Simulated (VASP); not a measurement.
Input of a VASP 6.6.1 run:

The input INCAR:

```
ALGO = Normal
EDIFF = 1E-6
ENCUT = 600
GGA = PE
GGA_COMPAT = F
ISIF = 2
ISMEAR = 0
IVDW = 12
LASPH = T
LCHARG = F
LREAL = F
LWAVE = F
NBANDS = 35
NELM = 120
PREC = Accurate
SIGMA = 0.02
```

File KPOINTS:

```
k-points
0
Gamma
  6 6 8
```

Contents of POSCAR:

```
SnO2
1.0
    4.7936571337      0.0000000000      0.0000000000
    0.0000000000      4.7936571337      0.0000000000
    0.0000000000      0.0000000000      3.2297891305
Sn O
2 4
Direct
    0.0000000000      0.0000000000      0.0000000000
    0.5000000000      0.5000000000      0.5000000000
    0.3062337408      0.3062337408      0.0000000000
    0.6937662592      0.6937662592      0.0000000000
    0.1937662592      0.8062337408      0.5000000000
    0.8062337408      0.1937662592      0.5000000000
```

Potentials or basis: VASP PAW PBE potentials, release 64 (Sn_d, O).

Run with:

```console
$ cat potpaw_PBE.64/Sn_d/POTCAR potpaw_PBE.64/O/POTCAR > POTCAR
$ mpirun -np 1 vasp_std > vasp.out
```

**Question.** What does it give for the dispersion energy per atom?

**Answer.** -0.215 eV.

**Question.** Predict the pressure.

**Answer.** 0.5 GPa.

**Question.** Estimate the band gap on the k mesh.

**Answer.** 0.83 eV.

Stress tensor (GPa, compression positive):
```
0.38 0.00 0.00
0.00 0.38 0.00
0.00 0.00 0.67
```

Caveat: spin-orbit coupling is left out, which moves the levels of the heavy elements.

Run time: the PBE+D3(BJ) single point behind this (6 atoms in its input) took 2.2 min of wall time on one MPI rank of virtual AMD Turin. The host was shared with other jobs.
